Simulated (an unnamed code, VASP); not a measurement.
**Two plane-wave programs on Cu3Ni**

```xyz
4
Lattice="2.5319 0.0000 0.0000 -1.2660 2.1927 0.0000 0.0000 0.0000 8.3831" Properties=species:S:1:pos:R:3 pbc="T T T"
Cu    0.0000    1.4618    6.3156
Cu    0.0000    1.4618    2.0675
Cu    1.2660    0.7309    4.1916
Ni    1.2660    0.7309    0.0000
```

Alike in both runs: functional PBE; k mesh 24 × 24 × 6; occupations gaussian, width 0.1 eV; no spin polarisation.

The unnamed code relaxed the structure, and its values are those at the end. VASP's run is a single point on that final structure, the one shown.

|  | VASP | unnamed code |
| --- | --- | --- |
| version | VASP 6.6.1 | unnamed code |
| potentials or method | VASP PAW PBE potentials, release 64 (Cu, Ni), cutoff 520 eV | scalar-relativistic, plane waves, PAW |
| valence electrons in the cell | 43 | 75 |

|  | VASP | unnamed code | unnamed code less VASP |
| --- | --- | --- | --- |
| gap on the k mesh at the Fermi level (eV) | none | none | - |
| pressure (GPa) | 0.5 | 0.0 | -0.49 |
| rms of the force components (eV/Å) | 0.007 | 0.002 | -0.0048 |

A gap of «none» marks a metal or a gap that the smearing closes. VASP's potentials hold 43 valence electrons a cell and the unnamed code's 75, so a difference there can come from the potentials and not from the codes.

Time and hardware:

|  | unnamed code | VASP |
| --- | --- | --- |
| wall time | 75 s | not given |
| run on | 1 thread | 1 core |
| processor | AMD EPYC 9R45 (Zen 5) | AMD EPYC 7R43 (Zen 3) |
| launch command | `dft run input.yaml --threads 1 --pin off --max-ram 2560MiB --backend cpu --events-out ev --progress --plain --runs-dir out` | `mpirun -np 1 vasp_std > vasp.out` |

Each time is that of a single run on a shared host, so it is rough. The unnamed code's time covers its whole relaxation, of 4 steps. The unnamed code was a development build.
